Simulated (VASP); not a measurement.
# Zn (P6_3/mmc) in VASP: notebook

The runs below take Zn through single point, with r2SCAN.

All numbers are computed with VASP 6.6.1; they aren't measurements. Logs are shortened: lines on timing, memory, paths and dates and some standing lists are left out, and cuts for length are marked.

## Step 1: The cell of the first run

The structure is hexagonal, space group P6_3/mmc (No. 194). The conventional cell has a = 2.614 Å, b = 2.614 Å, c = 9.759 Å, α = 90.00°, β = 90.00°, γ = 120.00°. Within 3.4 Å of Zn (site symmetry -3m) lie 12 Zn at 2.61 to 2.87 Å. Zn (site symmetry -6m2) has 12 Zn at 2.61 to 2.87 Å within 3.4 Å.

## Step 2: Single point, r2SCAN

POSCAR reads:

```
Zn
1.0
    2.6135017449      0.0000000000      0.0000000000
   -1.3067508724      2.2633589039      0.0000000000
    0.0000000000      0.0000000000      9.7588789650
Zn
4
Direct
    0.0000000000      0.0000000000      1.0000000000
    0.0000000000      1.0000000000      0.5000000000
    0.3333333333      0.6666666667      0.2500000000
    0.6666666667      0.3333333333      0.7500000000
```

INCAR.step1 reads:

```
PREC = Accurate
ENCUT = 520
ISMEAR = -1
SIGMA = 0.1
LREAL = False
LASPH = True
NELM = 60
NBANDS = 32
GGA = PE
ALGO = Normal
EDIFF = 1E-4
LWAVE = True
LCHARG = False
```

INCAR.step2 reads:

```
PREC = Accurate
ENCUT = 520
EDIFF = 1E-6
ISMEAR = -1
SIGMA = 0.1
LREAL = False
LASPH = True
NELM = 60
ALGO = Normal
ISIF = 2
LWAVE = False
LCHARG = False
METAGGA = R2SCAN
LMIXTAU = True
NBANDS = 32
ISTART = 1
```

KPOINTS reads:

```
Automatic mesh
0
Gamma
  13 13 4
```

Potentials or basis: VASP PAW PBE potentials, release 64 (Zn).

The run is started by

```bash
$ cat potpaw_PBE.64/Zn/POTCAR > POTCAR
$ cp INCAR.step1 INCAR
$ mpirun -np 1 vasp_std > vasp.out
$ cp INCAR.step2 INCAR
$ mpirun -np 1 vasp_std > vasp.out
```

OUTCAR:

```text
PREC = Accurate
   ENCUT = 520
   EDIFF = 1E-6
   ISMEAR = -1
   LREAL = False
   LASPH = True
   NELM = 60
   ISIF = 2
   METAGGA = R2SCAN
   ISTART = 1

 ion  position               nearest neighbor table
   1  0.000  0.000  0.000-   3 2.87   4 2.87   3 2.87   4 2.87   4 2.87   3 2.87
   2  0.000  0.000  0.500-   3 2.87   4 2.87   3 2.87   4 2.87   4 2.87   3 2.87
   3  0.333  0.667  0.250-   1 2.87   2 2.87   1 2.87   2 2.87   1 2.87   2 2.87
   4  0.667  0.333  0.750-   1 2.87   2 2.87   1 2.87   2 2.87   1 2.87   2 2.87

  LATTYP: Found a hexagonal cell.
 ALAT       =     2.6135017449
 C/A-ratio  =     3.7340242776

  Lattice vectors:

 A1 = (   2.6135017449,   0.0000000000,   0.0000000000)
 A2 = (  -1.3067508724,   2.2633589039,   0.0000000000)
 A3 = (   0.0000000000,   0.0000000000,   9.7588789650)

Analysis of symmetry for initial positions (statically):
=====================================================================
 Subroutine PRICEL returns:
 Original cell was already a primitive cell.

 Routine SETGRP: Setting up the symmetry group for a
 hexagonal supercell.

 Subroutine GETGRP returns: Found 24 space group operations
 (whereof 12 operations were pure point group operations)
 out of a pool of 24 trial point group operations.

The static configuration has the point symmetry D_3d.
 The point group associated with its full space group is D_6h.

Analysis of symmetry for dynamics (positions and initial velocities):
=====================================================================
 Subroutine PRICEL returns:
 Original cell was already a primitive cell.

 Routine SETGRP: Setting up the symmetry group for a
 hexagonal supercell.

 Subroutine GETGRP returns: Found 24 space group operations
 (whereof 12 operations were pure point group operations)
 out of a pool of 24 trial point group operations.

The dynamic configuration has the point symmetry D_3d.
 The point group associated with its full space group is D_6h.

 Subroutine INISYM returns: Found 24 space group operations
 (whereof 12 operations are pure point group operations),
 and found     1 'primitive' translations

----------------------------------------------------------------------------------------

                                     Primitive cell

  volume of cell :      57.7266

  direct lattice vectors                    reciprocal lattice vectors
     2.613501745  0.000000000  0.000000000     0.382628403  0.220910612  0.000000000
    -1.306750872  2.263358904  0.000000000     0.000000000  0.441821223  0.000000000
     0.000000000  0.000000000  9.758878965     0.000000000  0.000000000  0.102470786

  length of vectors
     2.613501745  2.613501745  9.758878965     0.441821223  0.441821223  0.102470786

  position of ions in fractional coordinates (direct lattice)
     0.000000000  0.000000000  0.000000000
     0.000000000  0.000000000  0.500000000
     0.333333333  0.666666667  0.250000000
     0.666666667  0.333333333  0.750000000

  ion indices of the primitive-cell ions
   primitive index   ion index
                 1           1
                 2           2
                 3           3
                 4           4

----------------------------------------------------------------------------------------

 KPOINTS: Automatic mesh

Automatic generation of k-mesh.
 Grid dimensions read from file:
 generate k-points for:   13   13    4

 Generating k-lattice:

  Cartesian coordinates                     Fractional coordinates (reciprocal lattice)
     0.029432954  0.016993124  0.000000000     0.076923077  0.000000000  0.000000000
     0.000000000  0.033986248  0.000000000     0.000000000  0.076923077  0.000000000
     0.000000000  0.000000000  0.025617697     0.000000000  0.000000000  0.250000000

  Length of vectors
     0.033986248  0.033986248  0.025617697

  Shift w.r.t. Gamma in fractional coordinates (k-lattice)
     0.000000000  0.000000000  0.000000000

 Subroutine IBZKPT returns following result:
 ===========================================

 Found     63 irreducible k-points:

 Following reciprocal coordinates:
            Coordinates               Weight
  0.000000  0.000000  0.000000      1.000000
  0.076923 -0.000000  0.000000      6.000000
  0.153846  0.000000  0.000000      6.000000
  0.230769 -0.000000  0.000000      6.000000
  0.307692  0.000000  0.000000      6.000000
  0.384615  0.000000  0.000000      6.000000
[... 16 lines left out ...]
  0.076923 -0.000000  0.250000     12.000000
  0.153846  0.000000  0.250000     12.000000
 [... further k-points ...]
   k-points           NKPTS =     63   k-points in BZ     NKDIM =     63   number of bands    NBANDS=     32
   number of dos      NEDOS =    301   number of ions     NIONS =      4
   total plane-waves  NPLWV =  32000
   dimension x,y,z NGX =    20 NGY =   20 NGZ =   80
   dimension x,y,z NGXF=    40 NGYF=   40 NGZF=  160
   ions per type =               4
   NGX,Y,Z   is equivalent  to a cutoff of  12.72, 12.72, 13.63 a.u.
   NGXF,Y,Z  is equivalent  to a cutoff of  25.44, 25.44, 27.26 a.u.
 SYSTEM =  unknown system
   PREC   = accura    normal or accurate (medium, high low for compatibility)
   ISTART =      1    job   : 0-new  1-cont  2-samecut
   ICHARG =      0    charge: 1-file 2-atom 10-const
   ISPIN  =      1    spin polarized calculation?
   LNONCOLLINEAR =      F non collinear calculations
   LSORBIT =      F    spin-orbit coupling
   LASPH  =      T    aspherical Exc in radial PAW
   ENCUT  =  520.0 eV  38.22 Ry    6.18 a.u.   4.86  4.86 18.15*2*pi/ulx,y,z
   NELM   =     60;   NELMIN=  2; NELMDL=  0     # of ELM steps
   EDIFF  = 0.1E-05   stopping-criterion for ELM
   LREAL  =      F    real-space projection
   EDIFFG = 0.1E-04   stopping-criterion for IOM
   NSW    =      0    number of steps for IOM
   IBRION =     -1    ionic relax: 0-MD 1-quasi-New 2-CG
   NFREE  =      0    steps in history (QN), initial steepest desc. (CG)
   ISIF   =      2    stress and relaxation
   ISYM   =      2    0-nonsym 1-usesym 2-fastsym
   POTIM  = 0.5000    time-step for ionic-motion
   TEBEG  =    0.0;   TEEND  =   0.0 temperature during run
   PSTRESS=    0.0 pullay stress
   NELECT =      48.0000    total number of electrons
   NUPDOWN=      -1.0000    fix difference up-down
   EMIN   =  10.00;   EMAX   =-10.00  energy-range for DOS
   EFERMI =   0.00;   METHOD = LEGACY
   ISMEAR =    -1;   SIGMA  =   0.10  broadening in eV -4-tet -1-fermi 0-gaus
   EFERMI_NEDOS =   21; number of points for ismear=-14 and -15
   IALGO  =     38    algorithm
   IMIX   =      4    mixing-type and parameters
     AMIX     =   0.40;   BMIX     =  1.00
     AMIX_MAG =   1.60;   BMIX_MAG =  1.00
  volume/ion in A,a.u.               =      14.43        97.39
  Fermi-wavevector in a.u.,A,eV,Ry     =   1.539442  2.909123 32.244177  2.369880
  Thomas-Fermi vector in A             =   2.645669
   LORBIT       =      0    0 simple, 1 ext, 2 COOP (PROOUT), +10 PAW based schemes
   METAGGA = R2SCAN    functional components
   LHFCALC =     F    Hartree Fock is set to
   AEXX    =    0.0000 exact exchange contribution
   IVDW    =     0    specifies the selected vdW correction
   LEPSILON=     F    determine dielectric tensor
   LRPA    =     F    only Hartree local field effects (RPA)
 non-spin polarized calculation
  energy-cutoff  :      520.00
  volume of cell :       57.73
 maximum number of plane-waves:      1582
 NGX is ok and might be reduce to    20

 number of electron      47.9999974 magnetization

 Free energy of the ion-electron system (eV)
  ---------------------------------------------------
  ext. energy  EPLUGINS =         0.00000000
  ---------------------------------------------------
  free energy    TOTEN  =       -35.59222040 eV

  energy without entropy =      -35.57168934  energy(sigma->0) =      -35.58195487

 E-fermi :   3.2972     XC(G=0): -12.9481

 val. band max:        3.2663204255   @ k =   0.3846   0.0000   0.0000
 cond. band min:       3.3354931306   @ k =   0.3077   0.2308   0.5000
 fundamental gap:      0.0691727051
 Fermi energy:         3.2971738623

 k-point     1 :       0.0000    0.0000    0.0000
  band No.  band energies     occupation
      1      -7.9440      2.00000
      2      -6.5558      2.00000
      3      -6.5482      2.00000
      4      -5.8752      2.00000
      5      -5.0463      2.00000
      6      -4.7802      2.00000
[... 24 lines left out ...]
     31      22.7625      0.00000
     32      23.5147      0.00000

 k-point     2 :       0.0769   -0.0000    0.0000
  band No.  band energies     occupation
      1      -7.7526      2.00000
      2      -6.3917      2.00000
      3      -6.3843      2.00000
      4      -5.7884      2.00000
      5      -5.0220      2.00000
      6      -4.8432      2.00000
[... 24 lines left out ...]
     31      21.0172      0.00000
     32      21.1192      0.00000

 k-point     3 :       0.1538    0.0000    0.0000
  band No.  band energies     occupation
      1      -7.1940      2.00000
      2      -5.9540      2.00000
      3      -5.9472      2.00000
      4      -5.5729      2.00000
      5      -4.9779      2.00000
      6      -4.9613      2.00000
[... 24 lines left out ...]
     31      18.8668      0.00000
     32      19.0411      0.00000

 k-point     4 :       0.2308   -0.0000    0.0000
  band No.  band energies     occupation
      1      -6.3576      2.00000
      2      -5.5366      2.00000
      3      -5.5324      2.00000
      4      -5.3820      2.00000
      5      -5.0732      2.00000
      6      -5.0581      2.00000
[... 654 lines left out ...]
     31      23.3613      0.00000
     32      23.3615      0.00000

 k-point    23 :       0.0769   -0.0000    0.2500
  band No.  band energies     occupation
      1      -7.6518      2.00000
      2      -6.9029      2.00000
      3      -6.0109      2.00000
      4      -5.7993      2.00000
      5      -5.0235      2.00000
      6      -4.9787      2.00000
[... 24 lines left out ...]
     31      21.1258      0.00000
     32      21.9834      0.00000

 k-point    24 :       0.1538    0.0000    0.2500
  band No.  band energies     occupation
      1      -7.0972      2.00000
      2      -6.3947      2.00000
      3      -5.6792      2.00000
      4      -5.5746      2.00000
      5      -5.0064      2.00000
      6      -4.9803      2.00000
[... 24 lines left out ...]
     31      18.1558      0.00000
     32      19.1570      0.00000

 [... further k-points ...]

------------------------ aborting loop because EDIFF is reached ----------------------------------------

  FORCE on cell =-STRESS in cart. coord.  units (eV):
  Direction    XX          YY          ZZ          XY          YZ          ZX
  --------------------------------------------------------------------------------------
  -------------------------------------------------------------------------------------
  Total        0.1796530      0.1796530      0.0334628      0.0000000      0.0000000      0.0000000
  in kB        4.9861920      4.9861920      0.9287455      0.0000000      0.0000000      0.0000000
  external PRESSURE =       3.6337098 kB  Pullay stress =       0.0000000 kB

 VOLUME and BASIS-vectors are now :
 -----------------------------------------------------------------------------
  energy-cutoff  :      520.00
  volume of cell :       57.73
      direct lattice vectors                 reciprocal lattice vectors
     2.613501745  0.000000000  0.000000000     0.382628403  0.220910612  0.000000000
    -1.306750872  2.263358904  0.000000000     0.000000000  0.441821223  0.000000000
     0.000000000  0.000000000  9.758878965     0.000000000  0.000000000  0.102470786

 POSITION                                       TOTAL-FORCE (eV/Angst)
 -----------------------------------------------------------------------------------
      0.00000      0.00000      0.00000         0.000000      0.000000     -0.000000
      0.00000      0.00000      4.87944         0.000000      0.000000     -0.000000
     -0.00000      1.50891      2.43972        -0.000000     -0.000000     -0.000000
      1.30675      0.75445      7.31916         0.000000      0.000000      0.000000
 -----------------------------------------------------------------------------------
    total drift:                                0.000000     -0.000000      0.000000

  FREE ENERGIE OF THE ION-ELECTRON SYSTEM (eV)
  ---------------------------------------------------
  free  energy   TOTEN  =       -35.5922204042 eV

  energy  without entropy=      -35.5716893381  energy(sigma->0) =      -35.58195487
```

Run time: 4.6 min. Hardware: 1 thread of Intel Xeon 6975P-C (Granite Rapids), shared host; peak memory 0.22 GiB.

Results:

```yaml
Free_energy: -35.5922 eV
Pressure: 0.4 GPa
Band_gap_on_the_k_mesh: zero (bands 24 and 25 overlap by 4.33 eV)
```

Levels at points of the mesh, in eV from the Fermi level:
| k point | band 21 | band 22 | band 23 | band 24 | band 25 | band 26 | band 27 | band 28 |
| --- | --- | --- | --- | --- | --- | --- | --- | --- |
| (0.00, 0.00, 0.00) | -7.52 | -7.41 | -7.41 | -4.04 | -3.09 | 4.96 | 4.96 | 14.73 |
| (0.00, 0.00, 0.50) | -7.44 | -7.44 | -6.54 | -6.54 | 0.33 | 0.33 | 10.24 | 10.24 |

Caveat: the PAW data sets were made with another functional, which shifts forces and pressure a little.

## Step 3: Single point, r2SCAN (12.70 Å³/atom)

This run uses another cell than the first one, of 12.70 Å³/atom.

POSCAR reads:

```
Zn
1.0
    2.5044768314      0.0000000000      0.0000000000
   -1.2522384157      2.1689405592      0.0000000000
    0.0000000000      0.0000000000      9.3517772911
Zn
4
Direct
    0.0000000000      0.0000000000      1.0000000000
    0.0000000000      1.0000000000      0.5000000000
    0.3333333333      0.6666666667      0.2500000000
    0.6666666667      0.3333333333      0.7500000000
```

INCAR.step1 reads:

```
SYSTEM = Zn
  ALGO = Normal
  EDIFF = 1E-4
  ENCUT = 520
  GGA = PE
  ISMEAR = -1
  LASPH = .True.
  LCHARG = .False.
  LREAL = .False.
  LWAVE = .True.
  NBANDS = 32
  NELM = 100
  PREC = Accurate
  SIGMA = 0.1
```

INCAR.step2 reads:

```
SYSTEM = Zn
  ALGO = Normal
  EDIFF = 1E-6
  ENCUT = 520
  ISIF = 2
  ISMEAR = -1
  ISTART = 1
  LASPH = .True.
  LCHARG = .False.
  LMIXTAU = .True.
  LREAL = .False.
  LWAVE = .False.
  METAGGA = R2SCAN
  NBANDS = 32
  NELM = 100
  PREC = Accurate
  SIGMA = 0.1
```

KPOINTS reads:

```
k-points
0
Gamma
  16 16 4
  0 0 0
```

Potentials or basis: VASP PAW PBE potentials, release 64 (Zn).

The run is started by

```bash
$ cat potpaw_PBE.64/Zn/POTCAR > POTCAR
$ cp INCAR.step1 INCAR
$ mpirun -np 1 vasp_std > vasp.out
$ cp INCAR.step2 INCAR
$ mpirun -np 1 vasp_std > vasp.out
```

Run time: 5.2 min. Hardware: 1 thread of Intel Xeon 6975P-C (Granite Rapids), shared host; peak memory 0.23 GiB.

Results (log left out):

| Item | Value |
| --- | --- |
| Free energy | -35.2650 eV |
| Pressure | 16.7 GPa |
| Band gap on the k mesh | zero (bands 24 and 25 overlap by 4.51 eV) |

Stress tensor (GPa, compression positive):
```
19.25  0.00  0.00
 0.00 19.25  0.00
 0.00  0.00 11.53
```

Levels at points of the mesh, in eV from the Fermi level:
| k point | band 21 | band 22 | band 23 | band 24 | band 25 | band 26 | band 27 | band 28 |
| --- | --- | --- | --- | --- | --- | --- | --- | --- |
| (0.00, 0.00, 0.00) | -7.83 | -7.69 | -7.69 | -4.84 | -3.00 | 5.36 | 5.36 | 15.93 |
| (0.50, 0.00, 0.00) | -3.58 | -2.82 | -2.57 | -1.98 | 0.47 | 0.60 | 3.92 | 4.53 |
| (0.00, 0.00, 0.50) | -7.73 | -7.73 | -7.18 | -7.18 | 0.38 | 0.38 | 11.06 | 11.06 |
| (0.50, 0.00, 0.50) | -3.31 | -3.31 | -2.22 | -2.22 | 1.10 | 1.10 | 2.62 | 2.62 |

Caveat: the stress differs along the axes, from 12 to 19 GPa; the PAW data sets were made with another functional, which shifts forces and pressure a little.

The gap in the log of VASP goes by the Fermi energy; the results here count the filled bands.